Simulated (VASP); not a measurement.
Input of a VASP 6.6.1 run:

INCAR

```
SYSTEM = NaF
ALGO = Normal ; EDIFF = 1E-6
ENCUT = 520 ; GGA = PE
ISIF = 2 ; ISMEAR = 0
LASPH = .TRUE. ; LCHARG = .FALSE.
LREAL = Auto ; LWAVE = .FALSE.
NBANDS = 70 ; NELM = 100
PREC = Accurate ; SIGMA = 0.02
```

The input KPOINTS:

```
k-points
0
G
  9 9 2
  0 0 0
```

Contents of POSCAR:

```
NaF
1.0
    3.2839387985      0.0000000000      0.0000000000
   -1.6419693993      2.8439744240      0.0000000000
    0.0000000000      0.0000000000     22.4210520414
Na F
8 8
Direct
    0.0000000000      0.0000000000      0.0000000000
    0.3333333333      0.6666666667      0.1250000000
    0.6666666667      0.3333333333      0.2500000000
    0.3333333333      0.6666666667      0.3750000000
    0.0000000000      0.0000000000      0.5000000000
    0.3333333333      0.6666666667      0.6250000000
    0.6666666667      0.3333333333      0.7500000000
    0.3333333333      0.6666666667      0.8750000000
    0.6666666667      0.3333333333      0.0639099419
    0.0000000000      0.0000000000      0.1860900581
    0.0000000000      0.0000000000      0.3139099419
    0.6666666667      0.3333333333      0.4360900581
    0.6666666667      0.3333333333      0.5639099419
    0.0000000000      0.0000000000      0.6860900581
    0.0000000000      0.0000000000      0.8139099419
    0.6666666667      0.3333333333      0.9360900581
```

Potentials or basis: VASP PAW PBE potentials, release 64 (Na_pv, F).

The run is started by

```bash
$ cat potpaw_PBE.64/Na_pv/POTCAR potpaw_PBE.64/F/POTCAR > POTCAR
$ mpirun -np 1 vasp_std > vasp.out
```

Problem. What does it give for the pressure?

Solution. -0.1 GPa.

Problem. Predict the band gap on the k mesh.

Solution. 5.78 eV.

Forces in eV/Å, atoms in the order of the input:
```
Na   0.000  0.000  0.000
Na   0.000  0.000  0.000
Na   0.000  0.000  0.000
Na   0.000  0.000  0.000
Na   0.000  0.000  0.000
Na   0.000  0.000  0.000
Na   0.000  0.000  0.000
Na   0.000  0.000  0.000
F    0.000  0.000  0.003
F    0.000  0.000 -0.003
F    0.000  0.000  0.003
F    0.000  0.000 -0.003
F    0.000  0.000  0.003
F    0.000  0.000 -0.003
F    0.000  0.000  0.003
F    0.000  0.000 -0.003
```

A k mesh can miss the band edges.

The PBE single point behind this (16 atoms in its input) took 3.1 min of wall time on one MPI rank of Intel Xeon 6975P-C (Granite Rapids). The host was shared with other jobs, which can slow a run.
